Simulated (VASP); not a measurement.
The system is BaH2 (CdI2 type).

```
CELL_PARAMETERS angstrom
3.92725 0.00000 0.00000
-1.96362 3.40110 0.00000
0.00000 0.00000 6.28360
ATOMIC_POSITIONS crystal
Ba 0.00000 0.00000 0.00000
H 0.33333 0.66667 0.25000
H 0.66667 0.33333 0.75000
```

```yaml
Program: VASP 6.6.1
Task: relaxation of cell and atoms
Functional: PBE
Potentials_or_basis: VASP PAW PBE potentials, release 64 (Ba_sv, H)
Cutoff: 600 eV
k_mesh: 12 × 12 × 7
Occupations: fermi-dirac, width 0.05 eV
Spin: no spin polarisation
```

At the start: pressure 0.5 GPa; volume 27.98 Å³/atom.

Q: How do energy, volume and symmetry change on relaxing?

A: Over 9 steps the energy falls by 227.2 meV/atom and the volume is 25.54 Å³/atom (-8.7 %); space group P-3m1 (No. 164, to 0.1 Å) before and after.

The path:
```tsv
step	energy change (eV)	largest force (eV/Å)	pressure (GPa)	volume (Å³)
1	0.0000	0.8723	0.52	83.93
2	-0.2693	0.7044	0.03	84.87
3	-0.6132	0.2908	-1.73	85.63
4	-0.6686	0.1350	-0.56	79.93
5	-0.6765	0.0493	0.18	77.14
6	-0.6765	0.0439	0.22	76.97
7	-0.6799	0.0244	0.12	76.84
8	-0.6816	0.0012	-0.02	76.63
9	-0.6816	0.0021	-0.03	76.63
```

Final structure:
```
Ba H
1.0
     4.30820    0.00000    0.00000
    -2.15410    3.73101    0.00000
     0.00000    0.00000    4.76703
Ba H
1 2
Direct
  0.00000 0.00000 0.00000
  0.33333 0.66667 0.20756
  0.66667 0.33333 0.79244
```

Caveat: a cell axis changed by over 15 % at a fixed basis, so the end point is rough.

The PBE cell relaxation behind this (3 atoms in its input) took 3.9 min (wall time) on one MPI rank of Intel Xeon 6975P-C (Granite Rapids). Command: `mpirun -np 1 vasp_std > vasp.out`. The host was shared with other jobs, which can slow a run.
